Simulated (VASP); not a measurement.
# LiAl3O (P3m1) in VASP: single point with PBE

Aim: the single point of LiAl3O with PBE.

All numbers are computed with VASP 6.6.1; they aren't measurements. Logs are shortened: lines on timing, memory, paths and dates and some standing lists are left out, and cuts for length are marked.

## (1) The cell of the first run

It takes space group P3m1 (No. 156, trigonal). The conventional cell has a = 2.893 Å, b = 2.893 Å, c = 9.289 Å, α = 90.00°, β = 90.00°, γ = 120.00°. Li (site symmetry 3m) has 3 O at 2.14 Å and 6 Li at 2.89 Å and 6 Al at 2.89 to 2.93 Å within 3.0 Å. Within 2.6 Å of Al (site symmetry 3m) lie 3 O at 1.99 Å. Within 3.7 Å of Al (site symmetry 3m) lie 9 Al at 2.81 to 2.89 Å and 3 Li at 2.89 Å. Al (site symmetry 3m) has 12 Al at 2.81 to 2.89 Å and 1 O at 3.33 Å within 3.7 Å. O (site symmetry 3m) has 3 Al at 1.99 Å and 3 Li at 2.14 Å within 2.6 Å.

## (2) Single point, PBE

Input file INCAR:

```
PREC = Accurate
ENCUT = 750
EDIFF = 1E-6
ISMEAR = 0
SIGMA = 0.1
LREAL = F
LASPH = T
NELM = 120
ALGO = Normal
ISIF = 2
LWAVE = F
LCHARG = F
GGA = PE
NBANDS = 17
GGA_COMPAT = F
```

Input file KPOINTS:

```
Automatic mesh
0
Gamma
  6 6 2
```

Input file POSCAR:

```
LiAl3O
1.0
    2.8930008310      0.0000000000      0.0000000000
   -1.4465004155      2.5054122128      0.0000000000
    0.0000000000      0.0000000000      9.2889141838
Li Al O
1 3 1
Direct
    0.6666666667      0.3333333333      0.2519864057
    0.0000000000      0.0000000000      0.9926005628
    0.0000000000      0.0000000000      0.5064145451
    0.3333333333      0.6666666667      0.7497993316
    0.3333333333      0.6666666667      0.1081991549
```

Potentials or basis: VASP PAW PBE potentials, release 64 (Li_sv, Al, O).

On the command line:

```bash
$ cat potpaw_PBE.64/Li_sv/POTCAR potpaw_PBE.64/Al/POTCAR potpaw_PBE.64/O/POTCAR > POTCAR
$ mpirun -np 1 vasp_std > vasp.out
```

OUTCAR:

```text
PREC = Accurate
   ENCUT = 750
   EDIFF = 1E-6
   ISMEAR = 0
   LREAL = F
   LASPH = T
   NELM = 120
   ISIF = 2
   GGA = PE

 ion  position               nearest neighbor table
   1  0.667  0.333  0.252-   5 2.14   5 2.14   5 2.14   3 2.89   3 2.89   3 2.89   2 2.93   2 2.93
                             2 2.93
   2  0.000  0.000  0.993-   5 1.99   5 1.99   5 1.99   4 2.81   4 2.81   4 2.81   1 2.93   1 2.93
                             1 2.93
   3  0.000  0.000  0.506-   4 2.81   4 2.81   4 2.81   1 2.89   1 2.89   1 2.89
   4  0.333  0.667  0.750-   2 2.81   2 2.81   2 2.81   3 2.81   3 2.81   3 2.81
   5  0.333  0.667  0.108-   2 1.99   2 1.99   2 1.99   1 2.14   1 2.14   1 2.14

  LATTYP: Found a hexagonal cell.
 ALAT       =     2.8930008310
 C/A-ratio  =     3.2108231993

  Lattice vectors:

 A1 = (   2.8930008310,   0.0000000000,   0.0000000000)
 A2 = (  -1.4465004155,   2.5054122128,   0.0000000000)
 A3 = (   0.0000000000,   0.0000000000,   9.2889141838)

Analysis of symmetry for initial positions (statically):
=====================================================================
 Subroutine PRICEL returns:
 Original cell was already a primitive cell.

 Routine SETGRP: Setting up the symmetry group for a
 hexagonal supercell.

 Subroutine GETGRP returns: Found  6 space group operations
 (whereof  6 operations were pure point group operations)
 out of a pool of 24 trial point group operations.

The static configuration has the point symmetry C_3v.

Analysis of symmetry for dynamics (positions and initial velocities):
=====================================================================
 Subroutine PRICEL returns:
 Original cell was already a primitive cell.

 Routine SETGRP: Setting up the symmetry group for a
 hexagonal supercell.

 Subroutine GETGRP returns: Found  6 space group operations
 (whereof  6 operations were pure point group operations)
 out of a pool of 24 trial point group operations.

The dynamic configuration has the point symmetry C_3v.

 Subroutine INISYM returns: Found  6 space group operations
 (whereof  6 operations are pure point group operations),
 and found     1 'primitive' translations

----------------------------------------------------------------------------------------

                                     Primitive cell

  volume of cell :      67.3275

  direct lattice vectors                    reciprocal lattice vectors
     2.893000831  0.000000000  0.000000000     0.345661843  0.199567958  0.000000000
    -1.446500416  2.505412213  0.000000000     0.000000000  0.399135917  0.000000000
     0.000000000  0.000000000  9.288914184     0.000000000  0.000000000  0.107655209

  length of vectors
     2.893000831  2.893000831  9.288914184     0.399135917  0.399135917  0.107655209

  position of ions in fractional coordinates (direct lattice)
     0.666666667  0.333333333  0.251986406
     0.000000000  0.000000000  0.992600563
     0.000000000  0.000000000  0.506414545
     0.333333333  0.666666667  0.749799332
     0.333333333  0.666666667  0.108199155

  ion indices of the primitive-cell ions
   primitive index   ion index
                 1           1
                 2           2
                 3           3
                 4           4
                 5           5

----------------------------------------------------------------------------------------

 KPOINTS: Automatic mesh

Automatic generation of k-mesh.
 Grid dimensions read from file:
 generate k-points for:    6    6    2

 Generating k-lattice:

  Cartesian coordinates                     Fractional coordinates (reciprocal lattice)
     0.057610307  0.033261326  0.000000000     0.166666667  0.000000000  0.000000000
     0.000000000  0.066522653  0.000000000     0.000000000  0.166666667  0.000000000
     0.000000000  0.000000000  0.053827605     0.000000000  0.000000000  0.500000000

  Length of vectors
     0.066522653  0.066522653  0.053827605

  Shift w.r.t. Gamma in fractional coordinates (k-lattice)
     0.000000000  0.000000000  0.000000000

 Subroutine IBZKPT returns following result:
 ===========================================

 Found     14 irreducible k-points:

 Following reciprocal coordinates:
            Coordinates               Weight
  0.000000  0.000000  0.000000      1.000000
  0.166667  0.000000  0.000000      6.000000
  0.333333  0.000000  0.000000      6.000000
  0.500000  0.000000  0.000000      3.000000
  0.166667  0.166667  0.000000      6.000000
  0.333333  0.166667  0.000000     12.000000
  0.333333  0.333333  0.000000      2.000000
  0.000000  0.000000  0.500000      1.000000
  0.166667  0.000000  0.500000      6.000000
  0.333333  0.000000  0.500000      6.000000
  0.500000  0.000000  0.500000      3.000000
  0.166667  0.166667  0.500000      6.000000
  0.333333  0.166667  0.500000     12.000000
  0.333333  0.333333  0.500000      2.000000
   k-points           NKPTS =     14   k-points in BZ     NKDIM =     14   number of bands    NBANDS=     17
   number of dos      NEDOS =    301   number of ions     NIONS =      5
   total plane-waves  NPLWV =  65856
   dimension x,y,z NGX =    28 NGY =   28 NGZ =   84
   dimension x,y,z NGXF=    56 NGYF=   56 NGZF=  168
   ions per type =               1   3   1
   NGX,Y,Z   is equivalent  to a cutoff of  16.09, 16.09, 15.03 a.u.
   NGXF,Y,Z  is equivalent  to a cutoff of  32.18, 32.18, 30.07 a.u.
 SYSTEM =  unknown system
   PREC   = accura    normal or accurate (medium, high low for compatibility)
   ISTART =      0    job   : 0-new  1-cont  2-samecut
   ICHARG =      2    charge: 1-file 2-atom 10-const
   ISPIN  =      1    spin polarized calculation?
   LNONCOLLINEAR =      F non collinear calculations
   LSORBIT =      F    spin-orbit coupling
   LASPH  =      T    aspherical Exc in radial PAW
   ENCUT  =  750.0 eV  55.12 Ry    7.42 a.u.   6.46  6.46 20.74*2*pi/ulx,y,z
   NELM   =    120;   NELMIN=  2; NELMDL= -5     # of ELM steps
   EDIFF  = 0.1E-05   stopping-criterion for ELM
   LREAL  =      F    real-space projection
   EDIFFG = 0.1E-04   stopping-criterion for IOM
   NSW    =      0    number of steps for IOM
   IBRION =     -1    ionic relax: 0-MD 1-quasi-New 2-CG
   NFREE  =      0    steps in history (QN), initial steepest desc. (CG)
   ISIF   =      2    stress and relaxation
   ISYM   =      2    0-nonsym 1-usesym 2-fastsym
   POTIM  = 0.5000    time-step for ionic-motion
   TEBEG  =    0.0;   TEEND  =   0.0 temperature during run
   PSTRESS=    0.0 pullay stress
   NELECT =      18.0000    total number of electrons
   NUPDOWN=      -1.0000    fix difference up-down
   EMIN   =  10.00;   EMAX   =-10.00  energy-range for DOS
   EFERMI =   0.00;   METHOD = LEGACY
   ISMEAR =     0;   SIGMA  =   0.10  broadening in eV -4-tet -1-fermi 0-gaus
   EFERMI_NEDOS =   21; number of points for ismear=-14 and -15
   IALGO  =     38    algorithm
   IMIX   =      4    mixing-type and parameters
     AMIX     =   0.40;   BMIX     =  1.00
     AMIX_MAG =   1.60;   BMIX_MAG =  1.00
  volume/ion in A,a.u.               =      13.47        90.87
  Fermi-wavevector in a.u.,A,eV,Ry     =   1.054633  1.992968 15.133096  1.112251
  Thomas-Fermi vector in A             =   2.189801
   LORBIT       =      0    0 simple, 1 ext, 2 COOP (PROOUT), +10 PAW based schemes
   GGA     = PE    functional components
   LHFCALC =     F    Hartree Fock is set to
   AEXX    =    0.0000 exact exchange contribution
   IVDW    =     0    specifies the selected vdW correction
   LEPSILON=     F    determine dielectric tensor
   LRPA    =     F    only Hartree local field effects (RPA)
 non-spin polarized calculation
 Gauss-broadening in eV      SIGMA  =   0.10
  energy-cutoff  :      750.00
  volume of cell :       67.33
 maximum number of plane-waves:      3174
 NGX is ok and might be reduce to    28

 number of electron      18.0000002 magnetization

 Free energy of the ion-electron system (eV)
  ---------------------------------------------------
  ext. energy  EPLUGINS =         0.00000000
  ---------------------------------------------------
  free energy    TOTEN  =       -22.57799191 eV

  energy without entropy =      -22.55661856  energy(sigma->0) =      -22.56730523

 E-fermi :   7.0420     XC(G=0): -10.0436

 val. band max:        6.9180135492   @ k =   0.3333   0.0000   0.0000
 cond. band min:       7.0487853029   @ k =   0.3333   0.1667   0.0000
 fundamental gap:      0.1307717538
 Fermi energy:         7.0420100296

 k-point     1 :       0.0000    0.0000    0.0000
  band No.  band energies     occupation
      1     -39.5111      2.00000
      2     -14.2736      2.00000
      3      -3.3144      2.00000
      4      -1.8912      2.00000
      5       0.7287      2.00000
      6       2.4400      2.00000
[... 9 lines left out ...]
     16      17.9237      0.00000
     17      18.8802      0.00000

 k-point     2 :       0.1667    0.0000    0.0000
  band No.  band energies     occupation
      1     -39.5048      2.00000
      2     -14.0434      2.00000
      3      -2.7069      2.00000
      4      -1.3846      2.00000
      5       1.1114      2.00000
      6       1.1814      2.00000
[... 9 lines left out ...]
     16      16.6185      0.00000
     17      16.6369      0.00000

 k-point     3 :       0.3333    0.0000    0.0000
  band No.  band energies     occupation
      1     -39.4923      2.00000
      2     -13.5315      2.00000
      3      -1.4225      2.00000
      4      -0.4750      2.00000
      5       0.1505      2.00000
      6       1.7871      2.00000
[... 192 lines left out ...]
 k-point    13 :       0.3333    0.1667    0.5000
  band No.  band energies     occupation
      1     -39.4861      2.00000
      2     -13.2494      2.00000
      3      -1.4745      2.00000
      4       0.3329      2.00000
      5       0.8234      2.00000
      6       1.6514      2.00000
[... 9 lines left out ...]
     16      13.5515      0.00000
     17      14.4381      0.00000

 k-point    14 :       0.3333    0.3333    0.5000
  band No.  band energies     occupation
      1     -39.4829      2.00000
      2     -13.1042      2.00000
      3      -0.8466      2.00000
      4      -0.6178      2.00000
      5       0.8103      2.00000
      6       4.1107      2.00000
[... 9 lines left out ...]
     16      13.1483      0.00000
     17      13.2841      0.00000

------------------------ aborting loop because EDIFF is reached ----------------------------------------

  FORCE on cell =-STRESS in cart. coord.  units (eV):
  Direction    XX          YY          ZZ          XY          YZ          ZX
  --------------------------------------------------------------------------------------
  -------------------------------------------------------------------------------------
  Total       -0.0027948     -0.0027948     -0.1815569     -0.0000000      0.0000000      0.0000000
  in kB       -0.0665062     -0.0665062     -4.3204671     -0.0000000      0.0000000      0.0000000
  external PRESSURE =      -1.4844932 kB  Pullay stress =       0.0000000 kB

 VOLUME and BASIS-vectors are now :
 -----------------------------------------------------------------------------
  energy-cutoff  :      750.00
  volume of cell :       67.33
      direct lattice vectors                 reciprocal lattice vectors
     2.893000831  0.000000000  0.000000000     0.345661843  0.199567958  0.000000000
    -1.446500416  2.505412213  0.000000000     0.000000000  0.399135917  0.000000000
     0.000000000  0.000000000  9.288914184     0.000000000  0.000000000  0.107655209

 POSITION                                       TOTAL-FORCE (eV/Angst)
 -----------------------------------------------------------------------------------
      1.44650      0.83514      2.34068         0.000000     -0.000000     -0.039179
      0.00000      0.00000      9.22018        -0.000000      0.000000     -0.056281
      0.00000      0.00000      4.70404        -0.000000      0.000000      0.063631
     -0.00000      1.67027      6.96482        -0.000000      0.000000     -0.031599
     -0.00000      1.67027      1.00505         0.000000     -0.000000      0.063428
 -----------------------------------------------------------------------------------
    total drift:                               -0.000000      0.000000     -0.000594

  FREE ENERGIE OF THE ION-ELECTRON SYSTEM (eV)
  ---------------------------------------------------
  free  energy   TOTEN  =       -22.5779919066 eV

  energy  without entropy=      -22.5566185612  energy(sigma->0) =      -22.56730523
```

It took 29 s on 1 thread of Intel Xeon 8481C, shared host; peak memory 0.24 GiB.

Results:

```
Free energy            : -22.5780 eV
Pressure               : -0.1 GPa
Largest force          : 0.064 eV/Å
Band gap on the k mesh : zero (bands 9 and 10 overlap by 1.96 eV)
```

Forces in eV/Å, atoms in the order of the input:
```
Li   0.000  0.000 -0.039
Al   0.000  0.000 -0.056
Al   0.000  0.000  0.064
Al   0.000  0.000 -0.032
O    0.000  0.000  0.063
```

Stress tensor (GPa, compression positive):
```
-0.01  0.00  0.00
 0.00 -0.01  0.00
 0.00  0.00 -0.43
```

Caveat: the k points lie up to 0.42 Å⁻¹ apart, too coarse for converged energies and pressures of a metal.

The gap in the log of VASP goes by the Fermi energy; the results here count the filled bands.